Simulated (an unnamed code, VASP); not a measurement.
**K3TeH in VASP and in the unnamed code**

Contents of INCAR:

```
ALGO = Normal
EDIFF = 1E-6
EDIFFG = -0.04
ENCUT = 600
GGA = PE
IBRION = 2
ISIF = 3
ISMEAR = 0
LASPH = T
LCHARG = F
LREAL = F
LWAVE = F
NELM = 100
NSW = 90
PREC = Accurate
SIGMA = 0.1
```

The input KPOINTS:

```
k-points
0
Gamma
  6 6 4
```

The input POSCAR:

```
K3TeH
1.0
    5.5054503900      0.0000000000      0.0000000000
   -2.7527252000      4.7678599000      0.0000000000
    0.0000000000      0.0000000000      6.5791282500
K Te H
3 1 1
Direct
    0.3333333300      0.6666666700      0.5295525100
    0.6666666700      0.3333333300      0.5295525100
    0.0000000000      0.0000000000      0.7708060400
    0.0000000000      0.0000000000      0.1623668300
    0.0000000000      0.0000000000      0.5002532000
```

Input for the unnamed code:

```yaml
crystal:
  lattice:
    - [5.50545039, 0.0, 0.0]
    - [-2.7527252, 4.7678599, 0.0]
    - [0.0, 0.0, 6.57912825]
  atoms:
    - { symbol: K, position: [0.33333333, 0.66666667, 0.52955251] }
    - { symbol: K, position: [0.66666667, 0.33333333, 0.52955251] }
    - { symbol: K, position: [0.0, 0.0, 0.77080604] }
    - { symbol: Te, position: [0.0, 0.0, 0.16236683] }
    - { symbol: H, position: [0.0, 0.0, 0.5002532] }
basis:
  ecutwfc: 420
kpoints:
  mp_grid: { grid: [6, 6, 4] }
hamiltonian:
  xc: pbe
scf:
  occupations: { method: gaussian, width: 0.1 }
  lower_state_search: "off"
output:
  forces: true
  stress: true
  eigenvalues: true
relax:
  adjacent_minimum: "off"
  f_tol: 0.04
  max_steps: 70
  cell: { stress_tol: 0.4 }
```

Alike in both runs: task relaxation of cell and atoms; functional PBE; k mesh 6 × 6 × 4; occupations gaussian, width 0.1 eV; no spin polarisation.

```csv
,VASP,unnamed code
version,VASP 6.6.1,unnamed code
potentials or method,"VASP PAW PBE potentials, release 64 (K_sv, Te, H), cutoff 600 eV","scalar-relativistic, plane waves, PAW"
valence electrons in the cell,34,44
```

The unnamed code gave:

| Quantity | Value |
| --- | --- |
| gap on the k mesh at the Fermi level, each at its own relaxed structure (eV) | 1.39 |
| relaxed volume (Å³/atom) | 53.74 |
| relaxed cell length with the largest relative difference (Å) | 5.710 |

Estimate VASP's values.

gap on the k mesh at the Fermi level, each at its own relaxed structure (eV): 1.29; relaxed volume (Å³/atom): 55.22; relaxed cell length with the largest relative difference (Å): 5.794.

VASP's potentials hold 34 valence electrons a cell and the unnamed code's 44, so a difference there can come from the potentials and not from the codes.

Neither program's run includes spin-orbit coupling. Noted on VASP's run: the volume moved by over 15 %.

Cost of the runs:

|  | VASP | unnamed code |
| --- | --- | --- |
| wall time | not given | 237 s |
| run on | 1 core | 1 thread |
| processor | Intel Xeon Platinum 8559C (Emerald Rapids) | Arm Neoverse V1 |
| launch command | `mpirun -np 1 vasp_std > vasp.out` | `dft run input.yaml --threads 1 --pin off --max-ram 2560MiB --backend cpu --events-out ev --progress --plain --runs-dir out` |

Each time is that of a single run on a shared host, so it is rough. The unnamed code's time covers its whole relaxation, of 21 steps. The unnamed code was a development build. These times show the scale of the cost.
